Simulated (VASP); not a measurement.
Input of a VASP 6.6.1 run:

File INCAR:

```
SYSTEM = C
PREC = Accurate
ENCUT = 600
EDIFF = 1E-6
ISMEAR = 0
SIGMA = 0.01
LREAL = .FALSE.
LASPH = .TRUE.
NELM = 120
ALGO = Normal
ISIF = 2
LWAVE = .FALSE.
LCHARG = .FALSE.
NBANDS = 11
GGA_COMPAT = .FALSE.
```

Contents of KPOINTS:

```
Automatic mesh
0
G
  9 9 9
  0 0 0
```

POSCAR

```
C
1.0
   -0.0130905857      1.7703143325      1.7703143325
    1.7703143325     -0.0130905857      1.7703143325
    1.7703143325      1.7703143325     -0.0130905857
C
2
Direct
   -0.0000942542     -0.0000942542     -0.0000942542
    0.2500942542      0.2500942542      0.2500942542
```

Potentials or basis: VASP PAW LDA potentials, release 64 (C).

The run is started by

```bash
$ cat potpaw_LDA.64/C/POTCAR > POTCAR
$ mpirun -np 1 vasp_std > vasp.out
```

Problem. Predict the pressure.

Solution. -7.6 GPa.

Problem. Estimate the largest force.

Solution. 0.006 eV/Å.

Problem. What does it give for the band gap on the k mesh?

Solution. 4.13 eV (least direct gap 5.45 eV).

Stress tensor (GPa, compression positive):
```
-7.56  4.24  4.24
 4.24 -7.56  4.24
 4.24  4.24 -7.56
```

Caveat: the cell stands under tension. A k mesh can miss the band edges.

Timing: the LDA single point behind this (2 atoms in its input) took 9.4 s of wall time on one MPI rank of Intel Xeon 8481C. The host was shared, so the time is rough.
